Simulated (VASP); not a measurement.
Input of a VASP 6.6.1 run:

The input INCAR:

```
SYSTEM = SnO
PREC = Accurate
ENCUT = 520
EDIFF = 1E-6
ISMEAR = 0
SIGMA = 0.05
LREAL = .FALSE.
LASPH = .TRUE.
NELM = 120
ALGO = Normal
ISIF = 2
LWAVE = .FALSE.
LCHARG = .TRUE.
LDIPOL = .TRUE.
IDIPOL = 3
DIPOL = 0.5 0.5 0.500
GGA = PE
IVDW = 12
LELF = .TRUE.
LVHAR = .TRUE.
LVACPOTAV = .TRUE.
NBANDS = 28
GGA_COMPAT = .FALSE.
NELMDL = -8
```

The input KPOINTS:

```
Automatic mesh
0
G
  10 10 1
  0 0 0
```

POSCAR

```
SnO
1.0
    3.1688000000      0.0000000000      0.0000000000
    0.0000000000      3.1688000000      0.0000000000
    0.0000000000      0.0000000000     19.3765998815
Sn O
2 2
Direct
    0.0000000000      0.0000000000      0.5000000000
    0.5000000000      0.5000000000      0.5000000000
    0.0000000000      0.5000000000      0.5613265458
    0.5000000000      0.0000000000      0.4386734542
```

Potentials or basis: VASP PAW PBE potentials, release 64 (Sn_d, O).

Run with:

```console
$ cat potpaw_PBE.64/Sn_d/POTCAR potpaw_PBE.64/O/POTCAR > POTCAR
$ mpirun -np 1 vasp_std > vasp.out
```

(1) Predict the band gap on the k mesh.

(2) What does it give for the dispersion energy per atom?

## Answers

(1) 0.18 eV (least direct gap 0.71 eV).

(2) -0.214 eV.

Caveat: semilocal functionals underestimate gaps, and a narrow one can read as zero; spin-orbit coupling is left out, which moves the levels of the heavy elements.

Cost: the PBE+D3(BJ) single point behind this (4 atoms in its input) took 4.2 min of wall time on one MPI rank of Intel Xeon 8259CL. The host was shared with other jobs.
